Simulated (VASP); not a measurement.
Crystal: Ba.

```
Ba
1.0
     0.00000    3.23267    3.23267
     3.23267    0.00000    3.23267
     3.23267    3.23267    0.00000
Ba
1
Cartesian
  0.0000 0.0000 0.0000
```

This isn't the form of Ba at room conditions, which is bcc.

* Program: VASP 6.6.1
* Task: relaxation of cell and atoms
* Functional: PBE
* Potentials or basis: VASP PAW PBE potentials, release 64 (Ba_sv)
* Cutoff: 600 eV
* k mesh: 7 × 7 × 7
* Occupations: fermi-dirac, width 0.05 eV
* Spin: no spin polarisation

At the start: pressure -0.3 GPa; volume 67.56 Å³/atom.

How do energy, volume and symmetry change on relaxing?

Over 3 steps the energy falls by 2.4 meV/atom and the volume is 65.17 Å³/atom (-3.5 %); space group Fm-3m (No. 225, to 0.1 Å) before and after.

Step by step:
```
step  energy change (eV)  largest force (eV/Å)  pressure (GPa)  volume (Å³)
   1              0.0000                0.0000           -0.31        67.56
   2             -0.0018                0.0000           -0.15        66.29
   3             -0.0024                0.0000           -0.01        65.17
```

Final structure:
```xyz
1
Lattice="0.0000 3.1941 3.1941 3.1941 0.0000 3.1941 3.1941 3.1941 0.0000" Properties=species:S:1:pos:R:3 pbc="T T T"
Ba    0.0000    0.0000    0.0000
```

Timing: the PBE cell relaxation behind this took 28 s of wall time on one MPI rank of Intel Xeon 6975P-C (Granite Rapids). Command: `mpirun -np 1 vasp_std > vasp.out`. The host was shared, so the time is rough.
